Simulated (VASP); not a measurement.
Crystal: Mo3Pt.

```xyz
4
Lattice="3.9740 0.0000 0.0000 0.0000 3.9740 0.0000 0.0000 0.0000 3.9740" Properties=species:S:1:pos:R:3 pbc="T T T"
Mo    0.0000    1.9870    1.9870
Mo    1.9870    0.0000    1.9870
Mo    1.9870    1.9870    0.0000
Pt    0.0000    0.0000    0.0000
```

* Program: VASP 6.6.1
* Task: relaxation of cell and atoms
* Functional: LDA
* Potentials or basis: VASP PAW LDA potentials, release 64 (Mo_sv, Pt)
* Cutoff: 500 eV
* k mesh: 5 × 5 × 5
* Occupations: fermi-dirac, width 0.1 eV
* Spin: no spin polarisation

At the start: pressure -14.0 GPa; volume 15.69 Å³/atom.

**Question.** How do energy, volume and symmetry change on relaxing?

**Answer.** Over 4 steps the energy falls by 36.6 meV/atom and the volume is 14.90 Å³/atom (-5.0 %); space group Pm-3m (No. 221, to 0.1 Å) before and after.

Step by step:
```tsv
step	energy change (eV)	largest force (eV/Å)	pressure (GPa)	volume (Å³)
1	0.0000	0.0000	-13.97	62.76
2	1.3117	0.0000	63.53	51.13
3	-0.1458	0.0000	-0.97	59.75
4	-0.1464	0.0000	-0.19	59.59
```

Final structure:
```yaml
crystal:
  lattice:
    - [3.90596, 0.00000, 0.00000]
    - [0.00000, 3.90596, 0.00000]
    - [0.00000, 0.00000, 3.90596]
  atoms:
    - { symbol: Mo, position: [0.00000, 0.50000, 0.50000] }
    - { symbol: Mo, position: [0.50000, 0.00000, 0.50000] }
    - { symbol: Mo, position: [0.50000, 0.50000, 0.00000] }
    - { symbol: Pt, position: [0.00000, 0.00000, 0.00000] }
```

Cost: the LDA cell relaxation behind this (4 atoms in its input) took 59 s of wall time on one MPI rank of Intel Xeon 8481C. The command was `mpirun -np 1 vasp_std > vasp.out`. The host was shared with other jobs, which can slow a run.
